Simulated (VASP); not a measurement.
Wanted: the native input for a VASP 6.6.1 run.

| Property | Result |
| --- | --- |
| Task | single point |
| Functional | PBEsol |
| Potentials or basis | VASP PAW PBE potentials, release 64 (Cr_pv) |
| Cutoff | 520 eV |
| k mesh | 6 × 6 × 4 |
| Occupations | gaussian, width 0.1 eV |
| Spin | no spin polarisation |
| Dipole correction | no |
| Further INCAR settings | ALGO = Normal; EDIFF = 1e-07; NBANDS = 32 |

The structure of Cr lies in POSCAR:

```
Cr
1.0
    1.9786632375     -1.4035505754      0.0000000000
    1.9786632375      1.4035505754      0.0000000000
    0.0000000000      0.0000000000      8.0050289145
Cr
4
Direct
    0.7500834333      0.2499165667      0.1249989017
    0.7499165667      0.2500834333      0.6249989017
    0.2499165667      0.7500834333      0.8750010983
    0.2500834333      0.7499165667      0.3750010983
```

One way to write it, as run:

INCAR

```
ALGO = Normal
EDIFF = 1E-7
ENCUT = 520
GGA = PS
ISIF = 2
ISMEAR = 0
LASPH = T
LCHARG = F
LREAL = F
LWAVE = F
NBANDS = 32
NELM = 60
PREC = Accurate
SIGMA = 0.1
```

KPOINTS

```
k-points
0
Gamma
  6 6 4
```

Potentials or basis: VASP PAW PBE potentials, release 64 (Cr_pv).

Run with:

```console
$ cat potpaw_PBE.64/Cr_pv/POTCAR > POTCAR
$ mpirun -np 1 vasp_std > vasp.out
```

Results of the run:

```json
{
  "Pressure": "-0.5 GPa",
  "Band gap on the k mesh": "zero (bands 24 and 25 overlap by 1.55 eV)"
}
```

Caveat: the k points lie up to 0.46 Å⁻¹ apart, too coarse for converged energies and pressures of a metal; the PAW data sets were made with another functional, which shifts forces and pressure a little; the run has no spin polarisation.

It took 30 s on 1 thread of Intel(R) Xeon(R) 6975P-C (Granite Rapids), on a shared host, peak memory 0.16 GiB.
